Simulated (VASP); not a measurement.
# Ti (P6_3/mmc) in VASP: single point with PBEsol+D3(BJ)

Aim: the single point of Ti with PBEsol+D3(BJ).

Program: VASP 6.6.1. These are calculated values, not measurements. Logs are shortened: lines on timing, memory, paths and dates and some standing lists are left out, and cuts for length are marked.

### 1 The cell of the first run

It takes space group P6_3/mmc (No. 194, hexagonal). The conventional cell has a = 2.850 Å, b = 2.850 Å, c = 4.518 Å, α = 90.00°, β = 90.00°, γ = 120.00°. Ti (site symmetry -6m2) has 12 Ti at 2.79 to 2.85 Å within 3.7 Å.

### 2 Single point, PBEsol+D3(BJ)

INCAR reads:

```
SYSTEM = Ti
ALGO     = Normal         ! electronic algorithm
EDIFF    = 1E-6           ! SCF threshold, eV
ENCUT    = 500            ! plane-wave cutoff, eV
GGA      = PS             ! functional
GGA_COMPAT= .FALSE.      
ISIF     = 2              ! what is computed and relaxed
ISMEAR   = 0              ! smearing method
IVDW     = 12             ! dispersion correction
LASPH    = .TRUE.         ! aspherical terms in the spheres
LCHARG   = .FALSE.        ! write CHGCAR
LREAL    = .FALSE.        ! projectors in reciprocal space
LWAVE    = .FALSE.        ! write WAVECAR
NBANDS   = 19             ! bands
NELM     = 120            ! most SCF steps
PREC     = Accurate       ! precision mode
SIGMA    = 0.1            ! smearing width, eV
```

KPOINTS reads:

```
k-points
0
G
  18 18 10
  0 0 0
```

POSCAR reads:

```
Ti
1.0
    2.8498109344      0.0000000000      0.0000000000
   -1.4249054672      2.4680086652      0.0000000000
    0.0000000000      0.0000000000      4.5182866574
Ti
2
Direct
    0.3333333333      0.6666666667      0.2500000000
    0.6666666667      0.3333333333      0.7500000000
```

Potentials or basis: VASP PAW PBE potentials, release 64 (Ti_sv).

Run with:

```sh
cat potpaw_PBE.64/Ti_sv/POTCAR > POTCAR
mpirun -np 1 vasp_std > vasp.out
```

OUTCAR:

```text
SYSTEM = Ti
   EDIFF = 1E-6
   ENCUT = 500
   GGA = PS
   ISIF = 2
   ISMEAR = 0
   IVDW = 12
   LASPH = .TRUE.
   LREAL = .FALSE.
   NELM = 120
   PREC = Accurate
 IVDW          = 12

 ion  position               nearest neighbor table
   1  0.333  0.667  0.250-   2 2.79   2 2.79   2 2.79   2 2.79   2 2.79   2 2.79
   2  0.667  0.333  0.750-   1 2.79   1 2.79   1 2.79   1 2.79   1 2.79   1 2.79

  LATTYP: Found a hexagonal cell.
 ALAT       =     2.8498109344
 C/A-ratio  =     1.5854689176

  Lattice vectors:

 A1 = (   2.8498109344,   0.0000000000,   0.0000000000)
 A2 = (  -1.4249054672,   2.4680086652,   0.0000000000)
 A3 = (   0.0000000000,   0.0000000000,   4.5182866574)

Analysis of symmetry for initial positions (statically):
=====================================================================
 Subroutine PRICEL returns:
 Original cell was already a primitive cell.

 Routine SETGRP: Setting up the symmetry group for a
 hexagonal supercell.

 Subroutine GETGRP returns: Found 24 space group operations
 (whereof 12 operations were pure point group operations)
 out of a pool of 24 trial point group operations.

The static configuration has the point symmetry D_3d.
 The point group associated with its full space group is D_6h.

Analysis of symmetry for dynamics (positions and initial velocities):
=====================================================================
 Subroutine PRICEL returns:
 Original cell was already a primitive cell.

 Routine SETGRP: Setting up the symmetry group for a
 hexagonal supercell.

 Subroutine GETGRP returns: Found 24 space group operations
 (whereof 12 operations were pure point group operations)
 out of a pool of 24 trial point group operations.

The dynamic configuration has the point symmetry D_3d.
 The point group associated with its full space group is D_6h.

 Subroutine INISYM returns: Found 24 space group operations
 (whereof 12 operations are pure point group operations),
 and found     1 'primitive' translations

----------------------------------------------------------------------------------------

                                     Primitive cell

  volume of cell :      31.7787

  direct lattice vectors                    reciprocal lattice vectors
     2.849810934  0.000000000  0.000000000     0.350900471  0.202592482  0.000000000
    -1.424905467  2.468008665  0.000000000     0.000000000  0.405184963  0.000000000
     0.000000000  0.000000000  4.518286657     0.000000000  0.000000000  0.221322832

  length of vectors
     2.849810934  2.849810934  4.518286657     0.405184963  0.405184963  0.221322832

  position of ions in fractional coordinates (direct lattice)
     0.333333333  0.666666667  0.250000000
     0.666666667  0.333333333  0.750000000

  ion indices of the primitive-cell ions
   primitive index   ion index
                 1           1
                 2           2

----------------------------------------------------------------------------------------

 KPOINTS: k-points

Automatic generation of k-mesh.
 Grid dimensions read from file:
 generate k-points for:   18   18   10

 Generating k-lattice:

  Cartesian coordinates                     Fractional coordinates (reciprocal lattice)
     0.019494471  0.011255138  0.000000000     0.055555556  0.000000000  0.000000000
     0.000000000  0.022510276  0.000000000     0.000000000  0.055555556  0.000000000
     0.000000000  0.000000000  0.022132283     0.000000000  0.000000000  0.100000000

  Length of vectors
     0.022510276  0.022510276  0.022132283

  Shift w.r.t. Gamma in fractional coordinates (k-lattice)
     0.000000000  0.000000000  0.000000000

 Subroutine IBZKPT returns following result:
 ===========================================

 Found    222 irreducible k-points:

 Following reciprocal coordinates:
            Coordinates               Weight
  0.000000  0.000000  0.000000      1.000000
  0.055556  0.000000  0.000000      6.000000
  0.111111  0.000000  0.000000      6.000000
  0.166667  0.000000  0.000000      6.000000
  0.222222  0.000000  0.000000      6.000000
  0.277778  0.000000  0.000000      6.000000
[... 16 lines left out ...]
  0.333333  0.111111  0.000000     12.000000
  0.388889  0.111111  0.000000     12.000000
 [... further k-points ...]
   k-points           NKPTS =    222   k-points in BZ     NKDIM =    222   number of bands    NBANDS=     19
   number of dos      NEDOS =    301   number of ions     NIONS =      2
   total plane-waves  NPLWV =  20736
   dimension x,y,z NGX =    24 NGY =   24 NGZ =   36
   dimension x,y,z NGXF=    48 NGYF=   48 NGZF=   72
   ions per type =               2
   NGX,Y,Z   is equivalent  to a cutoff of  14.00, 14.00, 13.25 a.u.
   NGXF,Y,Z  is equivalent  to a cutoff of  28.00, 28.00, 26.49 a.u.
 SYSTEM =  Ti
   PREC   = accura    normal or accurate (medium, high low for compatibility)
   ISTART =      0    job   : 0-new  1-cont  2-samecut
   ICHARG =      2    charge: 1-file 2-atom 10-const
   ISPIN  =      1    spin polarized calculation?
   LNONCOLLINEAR =      F non collinear calculations
   LSORBIT =      F    spin-orbit coupling
   LASPH  =      T    aspherical Exc in radial PAW
   ENCUT  =  500.0 eV  36.75 Ry    6.06 a.u.   5.20  5.20  8.24*2*pi/ulx,y,z
   NELM   =    120;   NELMIN=  2; NELMDL= -5     # of ELM steps
   EDIFF  = 0.1E-05   stopping-criterion for ELM
   LREAL  =      F    real-space projection
   EDIFFG = 0.1E-04   stopping-criterion for IOM
   NSW    =      0    number of steps for IOM
   IBRION =     -1    ionic relax: 0-MD 1-quasi-New 2-CG
   NFREE  =      0    steps in history (QN), initial steepest desc. (CG)
   ISIF   =      2    stress and relaxation
   ISYM   =      2    0-nonsym 1-usesym 2-fastsym
   POTIM  = 0.5000    time-step for ionic-motion
   TEBEG  =    0.0;   TEEND  =   0.0 temperature during run
   PSTRESS=    0.0 pullay stress
   NELECT =      24.0000    total number of electrons
   NUPDOWN=      -1.0000    fix difference up-down
   EMIN   =  10.00;   EMAX   =-10.00  energy-range for DOS
   EFERMI =   0.00;   METHOD = LEGACY
   ISMEAR =     0;   SIGMA  =   0.10  broadening in eV -4-tet -1-fermi 0-gaus
   EFERMI_NEDOS =   21; number of points for ismear=-14 and -15
   IALGO  =     38    algorithm
   IMIX   =      4    mixing-type and parameters
     AMIX     =   0.40;   BMIX     =  1.00
     AMIX_MAG =   1.60;   BMIX_MAG =  1.00
  volume/ion in A,a.u.               =      15.89       107.23
  Fermi-wavevector in a.u.,A,eV,Ry     =   1.490847  2.817292 30.240646  2.222625
  Thomas-Fermi vector in A             =   2.603577
   LORBIT       =      0    0 simple, 1 ext, 2 COOP (PROOUT), +10 PAW based schemes
   GGA     = PS    functional components
   LHFCALC =     F    Hartree Fock is set to
   AEXX    =    0.0000 exact exchange contribution
   IVDW    =    12    specifies the selected vdW correction
   LEPSILON=     F    determine dielectric tensor
   LRPA    =     F    only Hartree local field effects (RPA)
 non-spin polarized calculation
 Gauss-broadening in eV      SIGMA  =   0.10
  energy-cutoff  :      500.00
  volume of cell :       31.78
 maximum number of plane-waves:       821
 NGX is ok and might be reduce to    24

 number of electron      24.0000005 magnetization

 Free energy of the ion-electron system (eV)
  ---------------------------------------------------
  ext. energy  EPLUGINS =         0.00000000
  ---------------------------------------------------
  free energy    TOTEN  =       -16.65304592 eV

  energy without entropy =      -16.64395564  energy(sigma->0) =      -16.64850078

 E-fermi :   9.1858     XC(G=0): -12.0679

 val. band max:        9.1849249553   @ k =   0.0556   0.0000   0.5000
 cond. band min:       9.1946209348   @ k =   0.3889   0.1667   0.3000
 fundamental gap:      0.0096959795
 Fermi energy:         9.1857595956

 k-point     1 :       0.0000    0.0000    0.0000
  band No.  band energies     occupation
      1     -47.3086      2.00000
      2     -47.1100      2.00000
      3     -24.1127      2.00000
      4     -23.2591      2.00000
      5     -23.2591      2.00000
      6     -23.1602      2.00000
[... 11 lines left out ...]
     18      10.9615      0.00000
     19      12.6932      0.00000

 k-point     2 :       0.0556    0.0000    0.0000
  band No.  band energies     occupation
      1     -47.3041      2.00000
      2     -47.1082      2.00000
      3     -24.1035      2.00000
      4     -23.2783      2.00000
      5     -23.2655      2.00000
      6     -23.1640      2.00000
[... 11 lines left out ...]
     18      10.9047      0.00000
     19      12.7248      0.00000

 k-point     3 :       0.1111    0.0000    0.0000
  band No.  band energies     occupation
      1     -47.2912      2.00000
      2     -47.1031      2.00000
      3     -24.0765      2.00000
      4     -23.3337      2.00000
      5     -23.2836      2.00000
      6     -23.2039      2.00000
[... 11 lines left out ...]
     18      10.8090      0.00000
     19      12.8038      0.00000

 k-point     4 :       0.1667    0.0000    0.0000
  band No.  band energies     occupation
      1     -47.2709      2.00000
      2     -47.0956      2.00000
      3     -24.0334      2.00000
      4     -23.4191      2.00000
      5     -23.3106      2.00000
      6     -23.2894      2.00000
[... 407 lines left out ...]
     18      12.8314      0.00000
     19      13.0394      0.00000

 k-point    23 :       0.3333    0.1111    0.0000
  band No.  band energies     occupation
      1     -47.1552      2.00000
      2     -47.0708      2.00000
      3     -23.8123      2.00000
      4     -23.7539      2.00000
      5     -23.6695      2.00000
      6     -23.4590      2.00000
[... 11 lines left out ...]
     18      13.0632      0.00000
     19      13.3860      0.00000

 k-point    24 :       0.3889    0.1111    0.0000
  band No.  band energies     occupation
      1     -47.1369      2.00000
      2     -47.0719      2.00000
      3     -23.8647      2.00000
      4     -23.7041      2.00000
      5     -23.6999      2.00000
      6     -23.4840      2.00000
[... 11 lines left out ...]
     18      13.0763      0.00000
     19      13.9405      0.00000

 [... further k-points ...]

------------------------ aborting loop because EDIFF is reached ----------------------------------------

 Edisp (eV)   -1.31254

 E8    (eV) :    -0.9184

  FORCE on cell =-STRESS in cart. coord.  units (eV):
  Direction    XX          YY          ZZ          XY          YZ          ZX
  --------------------------------------------------------------------------------------
  -------------------------------------------------------------------------------------
  Total      -0.07057    -0.07057    -0.07055     0.00000    -0.00000     0.00000
  in kB      -3.55813    -3.55813    -3.55690     0.00000    -0.00000     0.00000
  external pressure =       -3.56 kB  Pullay stress =        0.00 kB

 VOLUME and BASIS-vectors are now :
 -----------------------------------------------------------------------------
  energy-cutoff  :      500.00
  volume of cell :       31.78
      direct lattice vectors                 reciprocal lattice vectors
     2.849810934  0.000000000  0.000000000     0.350900471  0.202592482  0.000000000
    -1.424905467  2.468008665  0.000000000     0.000000000  0.405184963  0.000000000
     0.000000000  0.000000000  4.518286657     0.000000000  0.000000000  0.221322832

 POSITION                                       TOTAL-FORCE (eV/Angst)
 -----------------------------------------------------------------------------------
     -0.00000      1.64534      1.12957         0.000000      0.000000      0.000000
      1.42491      0.82267      3.38871        -0.000000      0.000000      0.000000
 -----------------------------------------------------------------------------------
    total drift:                               -0.000000      0.000000     -0.000000

  FREE ENERGIE OF THE ION-ELECTRON SYSTEM (eV)
  ---------------------------------------------------
  free  energy   TOTEN  =       -17.9655817225 eV

  energy  without entropy=      -17.9564914445  energy(sigma->0) =      -17.96103658
```

Run time: 2.3 min. Hardware: 1 thread of Intel Xeon 8481C, shared host; peak memory 0.24 GiB.

Results:

```yaml
Free_energy: -17.9656 eV
Pressure: -0.4 GPa
Band_gap_on_the_k_mesh: zero (bands 12 and 13 overlap by 1.14 eV)
Dispersion_energy_per_atom: -0.656 eV
```

Caveat: the PAW data sets were made with another functional, which shifts forces and pressure a little.
